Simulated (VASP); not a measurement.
# Nb in VASP: further runs, part 2 of 2

VASP 6.6.1.

### 3 Single point, r2SCAN

This run uses another cell than the first one, of 18.61 Å³/atom.

POSCAR reads:

```
Nb
1.0
    0.0000000000      2.1034034569      2.1034034569
    2.1034034569      0.0000000000      2.1034034569
    2.1034034569      2.1034034569      0.0000000000
Nb
1
Direct
    0.0000000000      0.0000000000      0.0000000000
```

INCAR.step1 reads:

```
PREC     = Accurate       # precision mode
ENCUT    = 550            # plane-wave cutoff, eV
ISMEAR   = 0              # smearing method
SIGMA    = 0.1            # smearing width, eV
LREAL    = False          # projectors in reciprocal space
LASPH    = True           # aspherical terms in the spheres
NELM     = 120            # most SCF steps
NBANDS   = 12             # bands
GGA      = PE             # functional
ALGO     = Normal         # electronic algorithm
EDIFF    = 1E-5           # SCF threshold, eV
LWAVE    = True           # write WAVECAR
LCHARG   = False          # write CHGCAR
GGA_COMPAT= False
```

INCAR.step2 reads:

```
PREC     = Accurate       # precision mode
ENCUT    = 550            # plane-wave cutoff, eV
EDIFF    = 1E-6           # SCF threshold, eV
ISMEAR   = 0              # smearing method
SIGMA    = 0.1            # smearing width, eV
LREAL    = False          # projectors in reciprocal space
LASPH    = True           # aspherical terms in the spheres
NELM     = 120            # most SCF steps
ALGO     = Normal         # electronic algorithm
ISIF     = 2              # what is computed and relaxed
LWAVE    = False          # write WAVECAR
LCHARG   = False          # write CHGCAR
METAGGA  = R2SCAN         # meta-GGA
LMIXTAU  = True         
NBANDS   = 12             # bands
ISTART   = 1            
GGA_COMPAT= False
```

KPOINTS reads:

```
Automatic mesh
0
Gamma
  8 8 8
```

Potentials or basis: VASP PAW PBE potentials, release 64 (Nb_sv).

On the command line:

```bash
$ cat potpaw_PBE.64/Nb_sv/POTCAR > POTCAR
$ cp INCAR.step1 INCAR
$ mpirun -np 1 vasp_std > vasp.out
$ cp INCAR.step2 INCAR
$ mpirun -np 1 vasp_std > vasp.out
```

OUTCAR:

```text
PREC = Accurate
   ENCUT = 550
   EDIFF = 1E-6
   ISMEAR = 0
   LREAL = False
   LASPH = True
   NELM = 120
   ISIF = 2
   METAGGA = R2SCAN
   ISTART = 1

 ion  position               nearest neighbor table
   1  0.000  0.000  0.000-

  LATTYP: Found a face centered cubic cell.
 ALAT       =     4.2068069138

  Lattice vectors:

 A1 = (   0.0000000000,   2.1034034569,   2.1034034569)
 A2 = (   2.1034034569,   0.0000000000,   2.1034034569)
 A3 = (   2.1034034569,   2.1034034569,   0.0000000000)

Analysis of symmetry for initial positions (statically):
=====================================================================
 Subroutine PRICEL returns:
 Original cell was already a primitive cell.

 Routine SETGRP: Setting up the symmetry group for a
 face centered cubic supercell.

 Subroutine GETGRP returns: Found 48 space group operations
 (whereof 48 operations were pure point group operations)
 out of a pool of 48 trial point group operations.

The static configuration has the point symmetry O_h .

Analysis of symmetry for dynamics (positions and initial velocities):
=====================================================================
 Subroutine PRICEL returns:
 Original cell was already a primitive cell.

 Routine SETGRP: Setting up the symmetry group for a
 face centered cubic supercell.

 Subroutine GETGRP returns: Found 48 space group operations
 (whereof 48 operations were pure point group operations)
 out of a pool of 48 trial point group operations.

The dynamic configuration has the point symmetry O_h .

 Subroutine INISYM returns: Found 48 space group operations
 (whereof 48 operations are pure point group operations),
 and found     1 'primitive' translations

----------------------------------------------------------------------------------------

                                     Primitive cell

  volume of cell :      18.6122

  direct lattice vectors                    reciprocal lattice vectors
     0.000000000  2.103403457  2.103403457    -0.237709983  0.237709983  0.237709983
     2.103403457  0.000000000  2.103403457     0.237709983 -0.237709983  0.237709983
     2.103403457  2.103403457  0.000000000     0.237709983  0.237709983 -0.237709983

  length of vectors
     2.974661696  2.974661696  2.974661696     0.411725768  0.411725768  0.411725768

  position of ions in fractional coordinates (direct lattice)
     0.000000000  0.000000000  0.000000000

  ion indices of the primitive-cell ions
   primitive index   ion index
                 1           1

----------------------------------------------------------------------------------------

 KPOINTS: Automatic mesh

Automatic generation of k-mesh.
 Grid dimensions read from file:
 generate k-points for:    8    8    8

 Generating k-lattice:

  Cartesian coordinates                     Fractional coordinates (reciprocal lattice)
    -0.029713748  0.029713748  0.029713748     0.125000000  0.000000000  0.000000000
     0.029713748 -0.029713748  0.029713748     0.000000000  0.125000000  0.000000000
     0.029713748  0.029713748 -0.029713748     0.000000000  0.000000000  0.125000000

  Length of vectors
     0.051465721  0.051465721  0.051465721

  Shift w.r.t. Gamma in fractional coordinates (k-lattice)
     0.000000000  0.000000000  0.000000000

 Subroutine IBZKPT returns following result:
 ===========================================

 Found     29 irreducible k-points:

 Following reciprocal coordinates:
            Coordinates               Weight
  0.000000  0.000000  0.000000      1.000000
  0.125000  0.000000  0.000000      8.000000
  0.250000  0.000000  0.000000      8.000000
  0.375000  0.000000  0.000000      8.000000
  0.500000  0.000000  0.000000      4.000000
  0.125000  0.125000  0.000000      6.000000
[... 16 lines left out ...]
  0.500000  0.250000  0.125000     48.000000
 -0.375000  0.250000  0.125000     24.000000
 [... further k-points ...]
   k-points           NKPTS =     29   k-points in BZ     NKDIM =     29   number of bands    NBANDS=     12
   number of dos      NEDOS =    301   number of ions     NIONS =      1
   total plane-waves  NPLWV =  13824
   dimension x,y,z NGX =    24 NGY =   24 NGZ =   24
   dimension x,y,z NGXF=    48 NGYF=   48 NGZF=   48
   ions per type =               1
   NGX,Y,Z   is equivalent  to a cutoff of  13.41, 13.41, 13.41 a.u.
   NGXF,Y,Z  is equivalent  to a cutoff of  26.83, 26.83, 26.83 a.u.
 SYSTEM =  unknown system
   PREC   = accura    normal or accurate (medium, high low for compatibility)
   ISTART =      1    job   : 0-new  1-cont  2-samecut
   ICHARG =      0    charge: 1-file 2-atom 10-const
   ISPIN  =      1    spin polarized calculation?
   LNONCOLLINEAR =      F non collinear calculations
   LSORBIT =      F    spin-orbit coupling
   LASPH  =      T    aspherical Exc in radial PAW
   ENCUT  =  550.0 eV  40.42 Ry    6.36 a.u.   5.69  5.69  5.69*2*pi/ulx,y,z
   NELM   =    120;   NELMIN=  2; NELMDL=  0     # of ELM steps
   EDIFF  = 0.1E-05   stopping-criterion for ELM
   LREAL  =      F    real-space projection
   EDIFFG = 0.1E-04   stopping-criterion for IOM
   NSW    =      0    number of steps for IOM
   IBRION =     -1    ionic relax: 0-MD 1-quasi-New 2-CG
   NFREE  =      0    steps in history (QN), initial steepest desc. (CG)
   ISIF   =      2    stress and relaxation
   ISYM   =      2    0-nonsym 1-usesym 2-fastsym
   POTIM  = 0.5000    time-step for ionic-motion
   TEBEG  =    0.0;   TEEND  =   0.0 temperature during run
   PSTRESS=    0.0 pullay stress
   NELECT =      13.0000    total number of electrons
   NUPDOWN=      -1.0000    fix difference up-down
   EMIN   =  10.00;   EMAX   =-10.00  energy-range for DOS
   EFERMI =   0.00;   METHOD = LEGACY
   ISMEAR =     0;   SIGMA  =   0.10  broadening in eV -4-tet -1-fermi 0-gaus
   EFERMI_NEDOS =   21; number of points for ismear=-14 and -15
   IALGO  =     38    algorithm
   IMIX   =      4    mixing-type and parameters
     AMIX     =   0.40;   BMIX     =  1.00
     AMIX_MAG =   1.60;   BMIX_MAG =  1.00
  volume/ion in A,a.u.               =      18.61       125.60
  Fermi-wavevector in a.u.,A,eV,Ry     =   1.452524  2.744873 28.705932  2.109826
  Thomas-Fermi vector in A             =   2.569896
   LORBIT       =      0    0 simple, 1 ext, 2 COOP (PROOUT), +10 PAW based schemes
   METAGGA = R2SCAN    functional components
   LHFCALC =     F    Hartree Fock is set to
   AEXX    =    0.0000 exact exchange contribution
   IVDW    =     0    specifies the selected vdW correction
   LEPSILON=     F    determine dielectric tensor
   LRPA    =     F    only Hartree local field effects (RPA)
 non-spin polarized calculation
 Gauss-broadening in eV      SIGMA  =   0.10
  energy-cutoff  :      550.00
  volume of cell :       18.61
 maximum number of plane-waves:       560
   NGX = 11   NGY = 11   NGZ = 11

 number of electron      13.0000001 magnetization

 Free energy of the ion-electron system (eV)
  ---------------------------------------------------
  ext. energy  EPLUGINS =         0.00000000
  ---------------------------------------------------
  free energy    TOTEN  =       -24.50247098 eV

  energy without entropy =      -24.49697983  energy(sigma->0) =      -24.49972540

 E-fermi :  11.1166     XC(G=0): -13.4242

 val. band max:       11.0834101876   @ k =   0.5000   0.0000   0.0000
 cond. band min:      11.1514163055   @ k =  -0.2500   0.1250   0.0000
 fundamental gap:      0.0680061179
 Fermi energy:        11.1165820988

 k-point     1 :       0.0000    0.0000    0.0000
  band No.  band energies     occupation
      1     -45.5133      2.00000
      2     -20.1331      2.00000
      3     -20.1331      2.00000
      4     -20.1331      2.00000
      5       4.4612      2.00000
      6      11.2262      0.12101
      7      11.2262      0.12100
      8      11.2262      0.12100
      9      14.0815      0.00000
     10      14.0815      0.00000
     11      23.3315      0.00000
     12      28.6087      0.00000
[... 331 lines left out ...]
 k-point    24 :      -0.3750    0.2500    0.1250
  band No.  band energies     occupation
      1     -45.2578      2.00000
      2     -21.2572      2.00000
      3     -20.6475      2.00000
      4     -20.4086      2.00000
      5       8.3220      2.00000
      6       9.3909      2.00000
      7      10.8946      1.99831
      8      12.4146      0.00000
      9      15.6633      0.00000
     10      18.7777      0.00000
     11      21.3463      0.00000
     12      25.8627      0.00000

 [... further k-points ...]

------------------------ aborting loop because EDIFF is reached ----------------------------------------

  FORCE on cell =-STRESS in cart. coord.  units (eV):
  Direction    XX          YY          ZZ          XY          YZ          ZX
  --------------------------------------------------------------------------------------
  -------------------------------------------------------------------------------------
  Total       -0.0141906     -0.0141906     -0.0141906     -0.0000000      0.0000000      0.0000000
  in kB       -1.2215539     -1.2215539     -1.2215539     -0.0000000      0.0000000      0.0000000
  external PRESSURE =      -1.2215539 kB  Pullay stress =       0.0000000 kB

 VOLUME and BASIS-vectors are now :
 -----------------------------------------------------------------------------
  energy-cutoff  :      550.00
  volume of cell :       18.61
      direct lattice vectors                 reciprocal lattice vectors
     0.000000000  2.103403457  2.103403457    -0.237709983  0.237709983  0.237709983
     2.103403457  0.000000000  2.103403457     0.237709983 -0.237709983  0.237709983
     2.103403457  2.103403457  0.000000000     0.237709983  0.237709983 -0.237709983

 POSITION                                       TOTAL-FORCE (eV/Angst)
 -----------------------------------------------------------------------------------
      0.00000      0.00000      0.00000        -0.000000      0.000000      0.000000
 -----------------------------------------------------------------------------------
    total drift:                                0.000000     -0.000000      0.000000

  FREE ENERGIE OF THE ION-ELECTRON SYSTEM (eV)
  ---------------------------------------------------
  free  energy   TOTEN  =       -24.5024709792 eV

  energy  without entropy=      -24.4969798294  energy(sigma->0) =      -24.49972540
```

It took 16 s on 1 thread of Intel Xeon 8481C, shared host; peak memory 0.14 GiB.

Results:

```
Free energy            : -24.5025 eV
Pressure               : -0.1 GPa
Band gap on the k mesh : zero (an odd number of electrons rules out a gap without spin polarisation)
```

Levels at points of the mesh, in eV from the Fermi level:
| k point | band 3 | band 4 | band 5 | band 6 | band 7 | band 8 | band 9 | band 10 |
| --- | --- | --- | --- | --- | --- | --- | --- | --- |
| (0.00, 0.00, 0.00) | -31.25 | -31.25 | -6.66 | 0.11 | 0.11 | 0.11 | 2.96 | 2.96 |
| (0.50, 0.00, 0.00) | -31.42 | -31.42 | -4.11 | -0.03 | -0.03 | 1.26 | 4.94 | 4.94 |
| (0.50, 0.50, 0.00) | -31.71 | -31.71 | -4.32 | -3.59 | 3.66 | 4.99 | 5.47 | 5.47 |

Caveat: the PAW data sets were made with another functional, which shifts forces and pressure a little.

The gap in the log of VASP goes by the Fermi energy; the results here count the filled bands.